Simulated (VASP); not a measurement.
# Co (P6_3/mmc) in VASP: settings compared

Aim: see how the results for Co move with the level of theory and the settings. Levels: BLYP+D3(BJ), PBE, PBEsol+D3(BJ), revPBE. Tasks: single point, relaxation of cell and atoms.

Everything below comes from runs of VASP 6.6.1. Logs are shortened: lines on timing, memory, paths and dates and some standing lists are left out, and cuts for length are marked.

### 1 The cell of the first run

The structure is hexagonal, space group P6_3/mmc (No. 194). Conventional cell: a = 2.471 Å, b = 2.471 Å, c = 8.088 Å, α = 90.00°, β = 90.00°, γ = 120.00°. Within 3.3 Å of Co (site symmetry -6m2) lie 12 Co at 2.47 Å. Within 3.3 Å of Co (site symmetry -3m) lie 12 Co at 2.47 Å.

### 2 Single point, BLYP+D3(BJ), collinear spin, ferromagnetic start

INCAR reads:

```
PREC = Accurate
ENCUT = 520
EDIFF = 1E-6
ISMEAR = -1
SIGMA = 0.05
LREAL = F
LASPH = T
NELM = 150
ALGO = Normal
ISIF = 2
LWAVE = F
LCHARG = F
ISPIN = 2
MAGMOM = 2 2 2 2
LORBIT = 11
LMAXMIX = 4
GGA = B5
ALDAX = 1.0
AGGAX = 1.0
AGGAC = 1.0
ALDAC = 0.0
IVDW = 12
VDW_S6 = 1.0
VDW_S8 = 2.6996
VDW_A1 = 0.4298
VDW_A2 = 4.2359
NBANDS = 30
```

KPOINTS reads:

```
Automatic mesh
0
Gamma
  12 12 4
```

POSCAR reads:

```
Co
1.0
    2.4705617809      0.0000000000      0.0000000000
   -1.2352808905      2.1395692639      0.0000000000
    0.0000000000      0.0000000000      8.0882338000
Co
4
Direct
    0.6666666667      0.3333333333      0.7500000000
    0.0000000000      0.0000000000      0.5000000000
    0.3333333333      0.6666666667      0.2500000000
    0.0000000000      0.0000000000      0.0000000000
```

Potentials or basis: VASP PAW PBE potentials, release 64 (Co).

The run is started by

```
cat potpaw_PBE.64/Co/POTCAR > POTCAR
mpirun -np 1 vasp_std > vasp.out
```

OUTCAR:

```text
PREC = Accurate
   ENCUT = 520
   EDIFF = 1E-6
   ISMEAR = -1
   LREAL = F
   LASPH = T
   NELM = 150
   ISIF = 2
   ISPIN = 2
   LORBIT = 11
   GGA = B5
   IVDW = 12
 IVDW          = 12

 ion  position               nearest neighbor table
   1  0.667  0.333  0.750-   2 2.47   4 2.47   2 2.47   4 2.47   2 2.47   4 2.47
   2  0.000  0.000  0.500-   1 2.47   3 2.47   1 2.47   3 2.47   1 2.47   3 2.47
   3  0.333  0.667  0.250-   2 2.47   4 2.47   2 2.47   4 2.47   2 2.47   4 2.47
   4  0.000  0.000  0.000-   1 2.47   3 2.47   1 2.47   3 2.47   1 2.47   3 2.47

  LATTYP: Found a hexagonal cell.
 ALAT       =     2.4705617809
 C/A-ratio  =     3.2738439745

  Lattice vectors:

 A1 = (   2.4705617809,   0.0000000000,   0.0000000000)
 A2 = (  -1.2352808905,   2.1395692639,   0.0000000000)
 A3 = (   0.0000000000,   0.0000000000,   8.0882338000)

Analysis of symmetry for initial positions (statically):
=====================================================================
 Subroutine PRICEL returns:
 Original cell was already a primitive cell.

 Routine SETGRP: Setting up the symmetry group for a
 hexagonal supercell.

 Subroutine GETGRP returns: Found 24 space group operations
 (whereof 12 operations were pure point group operations)
 out of a pool of 24 trial point group operations.

The static configuration has the point symmetry D_3d.
 The point group associated with its full space group is D_6h.

Analysis of symmetry for dynamics (positions and initial velocities):
=====================================================================
 Subroutine PRICEL returns:
 Original cell was already a primitive cell.

 Routine SETGRP: Setting up the symmetry group for a
 hexagonal supercell.

 Subroutine GETGRP returns: Found 24 space group operations
 (whereof 12 operations were pure point group operations)
 out of a pool of 24 trial point group operations.

The dynamic configuration has the point symmetry D_3d.
 The point group associated with its full space group is D_6h.

Analysis of structural, dynamic, and magnetic symmetry:
=====================================================================
 Subroutine PRICEL returns:
 Original cell was already a primitive cell.

 Routine SETGRP: Setting up the symmetry group for a
 hexagonal supercell.

 Subroutine GETGRP returns: Found 24 space group operations
 (whereof 12 operations were pure point group operations)
 out of a pool of 24 trial point group operations.

The overall configuration has the point symmetry D_3d.
 The point group associated with its full space group is D_6h.

 Subroutine INISYM returns: Found 24 space group operations
 (whereof 12 operations are pure point group operations),
 and found     1 'primitive' translations
[... 128 lines left out ...]
   LEPSILON=     F    determine dielectric tensor
   LRPA    =     F    only Hartree local field effects (RPA)
 spin polarized calculation
  energy-cutoff  :      520.00
  volume of cell :       42.75
 maximum number of plane-waves:      1170
   NGX =  9   NGY =  9   NGZ = 31

 number of electron      35.9999991 magnetization       6.3814662

 Free energy of the ion-electron system (eV)
  ---------------------------------------------------
  ext. energy  EPLUGINS =         0.00000000
  ---------------------------------------------------
  free energy    TOTEN  =       -24.12925607 eV

  energy without entropy =      -24.09264212  energy(sigma->0) =      -24.11094910

 E-fermi :  10.9977     XC(G=0): -12.8890

 val. band max:       10.9949736753   @ k =   0.0833   0.0000   0.2500
 cond. band min:      10.9998968754   @ k =   0.2500   0.0833   0.0000
 fundamental gap:      0.0049232000
 Fermi energy:        10.9976938528

 spin component 1

 k-point     1 :       0.0000    0.0000    0.0000
  band No.  band energies     occupation
      1       2.0995      1.00000
      2       4.3105      1.00000
      3       4.3293      1.00000
      4       5.8003      1.00000
      5       7.9971      1.00000
      6       8.0368      1.00000
[... 781 lines left out ...]
     29      25.9380      0.00000
     30      26.8256      0.00000

 [... further k-points ...]

 spin component 2

 k-point     1 :       0.0000    0.0000    0.0000
  band No.  band energies     occupation
      1       2.1534      1.00000
      2       4.4446      1.00000
      3       4.4495      1.00000
      4       6.6938      1.00000
      5       9.2686      1.00000
      6       9.3331      1.00000
[... 781 lines left out ...]
     29      26.3368      0.00000
     30      27.2594      0.00000

 [... further k-points ...]

------------------------ aborting loop because EDIFF is reached ----------------------------------------

 Edisp (eV)   -3.87273

 E8    (eV) :    -2.8548

  FORCE on cell =-STRESS in cart. coord.  units (eV):
  Direction    XX          YY          ZZ          XY          YZ          ZX
  --------------------------------------------------------------------------------------
  -------------------------------------------------------------------------------------
  Total      -0.20514    -0.20514    -1.14178     0.00000    -0.00000     0.00000
  in kB      -7.68744    -7.68744   -42.78755     0.00000    -0.00000     0.00000
  external pressure =      -19.39 kB  Pullay stress =        0.00 kB

 VOLUME and BASIS-vectors are now :
 -----------------------------------------------------------------------------
  energy-cutoff  :      520.00
  volume of cell :       42.75
      direct lattice vectors                 reciprocal lattice vectors
     2.470561781  0.000000000  0.000000000     0.404766239  0.233691897  0.000000000
    -1.235280890  2.139569264  0.000000000     0.000000000  0.467383794  0.000000000
     0.000000000  0.000000000  8.088233800     0.000000000  0.000000000  0.123636386

 POSITION                                       TOTAL-FORCE (eV/Angst)
 -----------------------------------------------------------------------------------
      1.23528      0.71319      6.06618        -0.000000      0.000000     -0.000000
      0.00000      0.00000      4.04412         0.000000      0.000000      0.000000
     -0.00000      1.42638      2.02206         0.000000     -0.000000      0.000000
      0.00000      0.00000      0.00000         0.000000      0.000000      0.000000
 -----------------------------------------------------------------------------------
    total drift:                                0.000000     -0.000000      0.000000

  FREE ENERGIE OF THE ION-ELECTRON SYSTEM (eV)
  ---------------------------------------------------
  free  energy   TOTEN  =       -28.0019865965 eV

  energy  without entropy=      -27.9653726446  energy(sigma->0) =      -27.98367962

 total charge

# of ion       s       p       d       tot
------------------------------------------
    1        0.492   0.518   7.318   8.327
    2        0.492   0.514   7.326   8.332
    3        0.492   0.518   7.318   8.327
    4        0.492   0.514   7.326   8.332
--------------------------------------------------
tot          1.968   2.064  29.286  33.318

 magnetization (x)

# of ion       s       p       d       tot
------------------------------------------
    1       -0.013  -0.045   1.675   1.616
    2       -0.014  -0.044   1.652   1.595
    3       -0.013  -0.045   1.675   1.616
    4       -0.014  -0.044   1.652   1.595
--------------------------------------------------
tot         -0.053  -0.178   6.654   6.423
```

It took 93 s on 1 thread of AMD EPYC 9R45 (Zen 5), shared host; peak memory 0.21 GiB.

Results:

- Free energy: -28.0020 eV
- Pressure: -1.9 GPa
- Net moment: 6.38 μB per cell
- Site moments: Co +1.62, +1.59 (each value once) μB
- Valence electrons inside the program's atomic spheres: Co 8.33
- Dispersion energy per atom: -0.968 eV

Stress tensor (GPa, compression positive):
```
-0.77  0.00  0.00
 0.00 -0.77  0.00
 0.00  0.00 -4.28
```

Levels at points of the mesh, in eV from the Fermi level:
Spin up:
```
           k point  band 17  band 18  band 19  band 20  band 21  band 22  band 23  band 24  band 25  band 26
(0.00, 0.00, 0.00)    -1.78    -1.45    -1.45    -1.13    -1.13    -0.74    -0.74    -0.05     6.33    14.98
(0.50, 0.00, 0.00)    -0.57    -0.49    -0.48    -0.46     0.49     1.59     2.65     3.26     7.15     7.18
(0.00, 0.00, 0.50)    -1.60    -1.60    -1.60    -1.60    -0.91    -0.91    -0.91    -0.91     9.39     9.39
(0.50, 0.00, 0.50)    -0.62    -0.62    -0.50    -0.50     1.42     1.42     2.97     2.97     7.51     7.51
```
Spin down:
| k point | band 12 | band 13 | band 14 | band 15 | band 16 | band 17 |
| --- | --- | --- | --- | --- | --- | --- |
| (0.00, 0.00, 0.00) | -0.89 | -0.89 | -0.85 | -0.85 | -0.04 | 0.02 |
| (0.50, 0.00, 0.00) | -0.12 | -0.09 | 0.74 | 1.17 | 1.19 | 1.20 |
| (0.00, 0.00, 0.50) | -1.09 | -0.98 | -0.98 | -0.98 | -0.98 | 0.21 |
| (0.50, 0.00, 0.50) | -0.76 | -0.21 | -0.21 | 0.80 | 0.80 | 1.19 |

Caveat: the PAW data sets were made with another functional, which shifts forces and pressure a little.

### 3 Relaxation of cell and atoms, PBE, collinear spin, ferromagnetic start, target pressure 2 GPa, at which the enthalpy is minimised

INCAR reads:

```
SYSTEM = Co
  PREC = Accurate
  ENCUT = 600
  EDIFF = 1E-6
  ISMEAR = -1
  SIGMA = 0.05
  LREAL = .False.
  LASPH = .True.
  NELM = 150
  ALGO = Normal
  ISIF = 3
  LWAVE = .False.
  LCHARG = .False.
  ISPIN = 2
  MAGMOM = 2 2 2 2
  LORBIT = 11
  LMAXMIX = 4
  GGA = PE
  IBRION = 2
  NSW = 60
  EDIFFG = -0.01
  PSTRESS = 20.0
```

KPOINTS reads:

```
regular mesh
0
Gamma
  12 12 4
  0 0 0
```

POSCAR is that of step 2.

Potentials or basis: VASP PAW PBE potentials, release 64 (Co).

The run is started by

```
cat potpaw_PBE.64/Co/POTCAR > POTCAR
mpirun -np 1 vasp_std > vasp.out
```

OUTCAR:

```text
SYSTEM = Co
   PREC = Accurate
   ENCUT = 600
   EDIFF = 1E-6
   ISMEAR = -1
   LREAL = .False.
   LASPH = .True.
   NELM = 150
   ISIF = 3
   ISPIN = 2
   LORBIT = 11
   GGA = PE
   IBRION = 2
   NSW = 60
   EDIFFG = -0.01
   PSTRESS = 20.0

 ion  position               nearest neighbor table
   1  0.667  0.333  0.750-   2 2.47   4 2.47   2 2.47   4 2.47   2 2.47   4 2.47
   2  0.000  0.000  0.500-   1 2.47   3 2.47   1 2.47   3 2.47   1 2.47   3 2.47
   3  0.333  0.667  0.250-   2 2.47   4 2.47   2 2.47   4 2.47   2 2.47   4 2.47
   4  0.000  0.000  0.000-   1 2.47   3 2.47   1 2.47   3 2.47   1 2.47   3 2.47

  LATTYP: Found a hexagonal cell.
 ALAT       =     2.4705617809
 C/A-ratio  =     3.2738439745

  Lattice vectors:

 A1 = (   2.4705617809,   0.0000000000,   0.0000000000)
 A2 = (  -1.2352808905,   2.1395692639,   0.0000000000)
 A3 = (   0.0000000000,   0.0000000000,   8.0882338000)

Analysis of symmetry for initial positions (statically):
=====================================================================
 Subroutine PRICEL returns:
 Original cell was already a primitive cell.

 Routine SETGRP: Setting up the symmetry group for a
 hexagonal supercell.

 Subroutine GETGRP returns: Found 24 space group operations
 (whereof 12 operations were pure point group operations)
 out of a pool of 24 trial point group operations.

The static configuration has the point symmetry D_3d.
 The point group associated with its full space group is D_6h.

Analysis of symmetry for dynamics (positions and initial velocities):
=====================================================================
[... 338 lines left out ...]

 number of electron      36.0000011 magnetization       6.5951848

 Free energy of the ion-electron system (eV)
  ---------------------------------------------------
  ext. energy  EPLUGINS =         0.00000000
  ---------------------------------------------------
  free energy    TOTEN  =       -28.12729160 eV

  energy without entropy =      -28.09479165  energy(sigma->0) =      -28.11104163

 E-fermi :  10.4175     XC(G=0): -13.4480

 val. band max:       10.4150508368   @ k =   0.5000   0.0000   0.2500
 cond. band min:      10.4189150720   @ k =   0.4167   0.0833   0.2500
 fundamental gap:      0.0038642352
 Fermi energy:        10.4174930444

 spin component 1

 k-point     1 :       0.0000    0.0000    0.0000
  band No.  band energies     occupation
      1       1.3996      1.00000
      2       3.6392      1.00000
      3       3.6683      1.00000
      4       5.1964      1.00000
      5       7.4007      1.00000
      6       7.4332      1.00000
[... 685 lines left out ...]
     25      18.9416      0.00000
     26      20.1113      0.00000

 [... further k-points ...]

 spin component 2

 k-point     1 :       0.0000    0.0000    0.0000
  band No.  band energies     occupation
      1       1.4166      1.00000
      2       3.7425      1.00000
      3       3.7471      1.00000
      4       6.1455      1.00000
      5       8.7623      1.00000
      6       8.8276      1.00000
[... 722 lines left out ...]
  energy  without entropy=      -28.0947916509  energy(sigma->0) =      -28.11104163

  enthalpy is  TOTEN    =       -27.5895336253 eV   P V=        0.5377579795

 reached required accuracy - stopping structural energy minimisation

 total charge

# of ion       s       p       d       tot
------------------------------------------
    1        0.493   0.532   7.259   8.284
    2        0.494   0.528   7.267   8.289
    3        0.493   0.532   7.259   8.284
    4        0.494   0.528   7.267   8.289
--------------------------------------------------
tot          1.975   2.120  29.051  33.145

 magnetization (x)

# of ion       s       p       d       tot
------------------------------------------
    1       -0.013  -0.051   1.738   1.674
    2       -0.013  -0.048   1.717   1.656
    3       -0.013  -0.051   1.738   1.674
    4       -0.013  -0.048   1.717   1.656
--------------------------------------------------
tot         -0.051  -0.198   6.909   6.660
```

CONTCAR:

```text
Co
   1.00000000000000
     2.4872065714455003   -0.0000000000009619    0.0000000000000000
    -1.2436032857739199    2.1539840753544235   -0.0000000000000000
    -0.0000000000000000    0.0000000000000000    8.0410563466871015
  Co
     4
Direct
     0.6666666667000030    0.3333333332999970    0.7500000000000000
     0.0000000000000000    0.0000000000000000    0.5000000000000000
     0.3333333332999970    0.6666666667000030    0.2500000000000000
     0.0000000000000000    0.0000000000000000    0.0000000000000000

  0.00000000E+00  0.00000000E+00  0.00000000E+00
  0.00000000E+00  0.00000000E+00  0.00000000E+00
  0.00000000E+00  0.00000000E+00  0.00000000E+00
  0.00000000E+00  0.00000000E+00  0.00000000E+00
```

Wall time 8.3 min (1 thread of Intel Xeon Platinum 8488C (Sapphire Rapids), shared host); peak memory 0.26 GiB.

What came out:

```
Free energy                                                : -28.1273 eV
Relaxed volume                                             : 10.77 Å³/atom
Relaxed cell                                               : a = 2.487 Å, b = 2.487 Å, c = 8.041 Å, α = 90.00°, β = 90.00°, γ = 120.00°
Space group after relaxing (to 0.1 Å)                      : P6_3/mmc (No. 194)
Energy change on relaxing (the run minimises the enthalpy) : -2.5 meV/atom
Ionic steps                                                : 5
Pressure after relaxing                                    : 2.1 GPa
Net moment                                                 : 6.60 μB per cell
Site moments                                               : Co +1.67, +1.66 (each value once) μB
Valence electrons inside the program's atomic spheres      : Co 8.28, 8.29 (each value once)
```

The path:
| step | energy change (eV) | largest force (eV/Å) | pressure (GPa) | volume (Å³) |
| --- | --- | --- | --- | --- |
| 1 | 0.0000 | 0.0000 | 3.69 | 42.75 |
| 2 | -0.0126 | 0.0000 | 0.20 | 43.45 |
| 3 | -0.0109 | 0.0000 | 1.35 | 43.22 |
| 4 | -0.0096 | 0.0000 | 2.11 | 43.05 |
| 5 | -0.0100 | 0.0000 | 2.09 | 43.08 |

Final structure:
```xyz
4
Lattice="2.4872 0.0000 0.0000 -1.2436 2.1540 0.0000 0.0000 0.0000 8.0411" Properties=species:S:1:pos:R:3 pbc="T T T"
Co    1.2436    0.7180    6.0308
Co    0.0000    0.0000    4.0205
Co    0.0000    1.4360    2.0103
Co    0.0000    0.0000    0.0000
```

Caveat: the cell is relaxed towards a set pressure, so the run minimises the enthalpy, not the energy.

(Continued in part 2 of 2.)
